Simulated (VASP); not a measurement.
Input of a VASP 6.6.1 run:

INCAR

```
SYSTEM = InAs
  PREC = Accurate
  ENCUT = 400
  EDIFF = 1E-6
  ISMEAR = 0
  SIGMA = 0.05
  LREAL = .FALSE.
  LASPH = .TRUE.
  NELM = 120
  ALGO = Normal
  ISIF = 2
  LWAVE = .FALSE.
  LCHARG = .FALSE.
  LDIPOL = .TRUE.
  IDIPOL = 3
  DIPOL = 0.5 0.5 0.398
  GGA = PE
  IVDW = 12
  NBANDS = 26
  GGA_COMPAT = .FALSE.
  NELMDL = -8
```

Contents of KPOINTS:

```
regular mesh
0
G
  6 6 1
  0 0 0
```

File POSCAR:

```
InAs
1.0
    4.3353559979      0.0000000000      0.0000000000
   -2.1676779990      3.7545284287      0.0000000000
    0.0000000000      0.0000000000     18.8390615430
In As
2 2
Direct
    0.3333333333      0.6666666667      0.2744048986
    0.0000000000      1.0000000000      0.5562411651
    0.6666666667      0.3333333333      0.2388654015
    0.3333333333      0.6666666667      0.5207016681
```

Potentials or basis: VASP PAW PBE potentials, release 64 (In_d, As).

Launch:

```console
$ cat potpaw_PBE.64/In_d/POTCAR potpaw_PBE.64/As/POTCAR > POTCAR
$ mpirun -np 1 vasp_std > vasp.out
```

(1) Estimate the largest force.

(2) Predict the dispersion energy per atom.

(3) Estimate the band gap on the k mesh.

## Answers

(1) 0.138 eV/Å.

(2) -0.161 eV.

(3) 0.08 eV.

Caveat: semilocal functionals underestimate gaps, and a narrow one can read as zero; spin-orbit coupling is left out, which moves the levels of the heavy elements.

Run time: the PBE+D3(BJ) single point behind this (4 atoms in its input) took 87 s (wall time) on one MPI rank of Intel Xeon 8481C. The host was shared with other jobs, which can slow a run.
